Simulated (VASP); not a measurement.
Here is a VASP 6.6.1 calculation.

Contents of INCAR:

```
PREC = Accurate
ENCUT = 600
EDIFF = 1E-7
ISMEAR = 0
SIGMA = 0.1
LREAL = False
LASPH = True
NELM = 120
ALGO = Normal
ISIF = 3
LWAVE = False
LCHARG = False
GGA = PE
IVDW = 12
IBRION = 2
NSW = 90
EDIFFG = -0.04
GGA_COMPAT = False
NELMIN = 4
```

KPOINTS

```
Automatic mesh
0
Gamma
  4 4 4
```

Contents of POSCAR:

```
C4N
1.0
    3.9204054600      0.0000000000      0.0000000000
    0.0000000000      3.9204054600      0.0000000000
    0.0000000000      0.0000000000      3.9204054600
C N
4 1
Direct
    0.5000000000      0.0000000000      0.0000000000
    0.0000000000      0.5000000000      0.0000000000
    0.0000000000      0.0000000000      0.5000000000
    0.5000000000      0.5000000000      0.5000000000
    0.0000000000      0.0000000000      0.0000000000
```

Potentials or basis: VASP PAW PBE potentials, release 64 (C, N).

The run is started by

```bash
$ cat potpaw_PBE.64/C/POTCAR potpaw_PBE.64/N/POTCAR > POTCAR
$ mpirun -np 1 vasp_std > vasp.out
```

**Question.** Estimate the relaxed cell.

**Answer.** a = 3.310 Å, b = 3.310 Å, c = 3.310 Å, α = 90.00°, β = 90.00°, γ = 90.00°.

**Question.** What does it give for the space group after relaxing (to 0.1 Å)?

**Answer.** Pm-3m (No. 221).

Final structure:
```
C N
1.0
     3.30964    0.00000    0.00000
     0.00000    3.30964    0.00000
     0.00000    0.00000    3.30964
C N
4 1
Direct
  0.50000 0.00000 0.00000
  0.00000 0.50000 0.00000
  0.00000 0.00000 0.50000
  0.50000 0.50000 0.50000
  0.00000 0.00000 0.00000
```

Caveat: an odd number of electrons without spin polarisation forces a metal; a magnetic or distorted state may lie lower.

The PBE+D3(BJ) cell relaxation behind this (5 atoms in its input) needed 59 s of wall time on one MPI rank of Intel Xeon (Emerald Rapids). The host was shared with other jobs, which can slow a run.
